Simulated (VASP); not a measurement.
## Ir: single point with r2SCAN

Ir:

```
Ir
1.0
     0.00000    1.84264    1.84264
     1.84264    0.00000    1.84264
     1.84264    1.84264    0.00000
Ir
1
Direct
  0.00000 0.00000 0.00000
```

| Property | Result |
| --- | --- |
| Program | VASP 6.6.1 |
| Task | single point |
| Functional | r2SCAN |
| Potentials or basis | VASP PAW PBE potentials, release 64 (Ir) |
| Cutoff | 550 eV |
| k mesh | 23 × 23 × 23 |
| Occupations | fermi-dirac, width 0.1 eV |
| Spin | no spin polarisation |
| Dipole correction | no |
| Further INCAR settings | ALGO = Normal; EDIFF = 1e-06; NBANDS = 10 |

The pressure is 70.8 GPa. The band gap on the k mesh is zero (an odd number of electrons rules out a gap without spin polarisation).

Levels at points of the mesh, in eV from the Fermi level:
```tsv
k point	band 1	band 2	band 3	band 4	band 5	band 6	band 7	band 8
(0.00, 0.00, 0.00)	-12.92	-4.81	-4.81	-4.81	-1.50	-1.50	14.78	21.43
```

It took 3.3 min on 1 thread of Intel Xeon 8481C, on a shared host, peak memory 0.17 GiB.

Caveat: the cell stands under pressure; the PAW data sets were made with another functional, which shifts forces and pressure a little; spin-orbit coupling is left out, which moves the levels of the heavy elements.
